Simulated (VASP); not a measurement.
Write the native input for VASP 6.6.1 that does the following.

```yaml
Task: relaxation of cell and atoms
Functional: PBE
Potentials_or_basis: VASP PAW PBE potentials, release 64 (Y_sv, Sb, Se)
Cutoff: 600 eV
k_mesh: 6 × 6 × 8
Occupations: gaussian, width 0.1 eV
Spin: no spin polarisation
Dipole_correction: no
Further_INCAR_settings: ALGO = Normal; EDIFF = 1e-06; IBRION = 2; EDIFFG = -0.01; NSW = 100; ISIF = 3
```

The structure of YSb5Se2 lies in POSCAR:

```
YSb5Se2
1.0
    7.1355932572      0.0000000000      0.0000000000
   -3.5677966286      6.1796050318      0.0000000000
    0.0000000000      0.0000000000      5.7113276210
Y Sb Se
1 5 2
Direct
    0.0000000000      0.0000000000      0.5000000000
    0.2402625992      0.0000000000      0.0000000000
    0.0000000000      0.2402625992      0.0000000000
    0.7597374008      0.7597374008      0.0000000000
    0.3333333333      0.6666666667      0.5000000000
    0.6666666667      0.3333333333      0.5000000000
    0.3333333333      0.6666666667      0.0000000000
    0.6666666667      0.3333333333      0.0000000000
```

The cell was generated, and may not be a known phase.

One way to write it, as run:

INCAR

```
  ALGO = Normal
  EDIFF = 1E-6
  EDIFFG = -0.01
  ENCUT = 600
  GGA = PE
  IBRION = 2
  ISIF = 3
  ISMEAR = 0
  LASPH = T
  LCHARG = F
  LREAL = F
  LWAVE = F
  NELM = 100
  NSW = 100
  PREC = Accurate
  SIGMA = 0.1
```

KPOINTS

```
k-points
0
Gamma
  6 6 8
```

Potentials or basis: VASP PAW PBE potentials, release 64 (Y_sv, Sb, Se).

Run with:

```console
$ cat potpaw_PBE.64/Y_sv/POTCAR potpaw_PBE.64/Sb/POTCAR potpaw_PBE.64/Se/POTCAR > POTCAR
$ mpirun -np 1 vasp_std > vasp.out
```

Results of the run:

```json
{"Relaxed volume": "31.55 Å³/atom", "Relaxed cell": "a = 7.192 Å, b = 7.192 Å, c = 5.634 Å, α = 90.00°, β = 90.00°, γ = 120.00°", "Space group after relaxing (to 0.1 Å)": "P-62m (No. 189)", "Energy gained by relaxing": "2.7 meV/atom", "Ionic steps": "6", "Pressure after relaxing": "0.0 GPa", "Largest force after relaxing": "0.005 eV/Å", "Band gap on the k mesh": "zero (bands 24 and 25 overlap by 1.18 eV)"}
```

Caveat: spin-orbit coupling is left out, which moves the levels of the heavy elements.

It took 13 min on 1 thread of Intel(R) Xeon(R) 6975P-C (Granite Rapids), on a shared host, peak memory 0.7 GiB.
